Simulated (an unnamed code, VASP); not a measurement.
## One calculation of BiSbTe2S, two programs

```xyz
5
Lattice="5.4294 0.0000 0.0000 -2.7147 4.7020 0.0000 0.0000 0.0000 6.1647" Properties=species:S:1:pos:R:3 pbc="T T T"
Sb    0.0000    3.1347    3.0824
Bi    0.0000    3.1347    0.0000
Te    2.7147    1.5673    3.0824
Te    0.0000    0.0000    0.0000
S     2.7147    1.5673    0.0000
```

Alike in both runs: functional PBE; k mesh 6 × 6 × 4; occupations gaussian, width 0.1 eV; no spin polarisation.

The unnamed code relaxed the structure, and its values are those at the end. VASP's run is a single point on that final structure, the one shown.

|  | VASP | unnamed code |
| --- | --- | --- |
| version | VASP 6.6.1 | unnamed code |
| potentials or method | VASP PAW PBE potentials, release 64 (Sb, Bi_d, Te, S) | scalar-relativistic, plane waves, PAW |
| plane-wave cutoff (eV) | 520 | 420 |
| valence electrons in the cell | 38 | 68 |

VASP gave:

- gap on the k mesh at the Fermi level (eV): none
- pressure (GPa): -0.4

Q: Which values does the unnamed code return?

A: gap on the k mesh at the Fermi level (eV): none; pressure (GPa): -0.3.

A gap of «none» marks a metal or a gap that the smearing closes. With one functional, cell and mesh, what is left measures potentials, basis and numerics. VASP's potentials hold 38 valence electrons a cell and the unnamed code's 68, so a difference there can come from the potentials and not from the codes.

Spin-orbit coupling is off throughout.

Cost of the runs:

- unnamed code: 84 s of wall time on 1 thread of an AMD EPYC 7R43 (Zen 3), started by `dft run input.yaml --threads 1 --pin off --max-ram 2560MiB --backend cpu --events-out ev --progress --plain --runs-dir out`.

Each run was timed once on a host shared with other jobs, which can slow it. The unnamed code's time covers its whole relaxation, of 4 steps. The unnamed code was a development build.
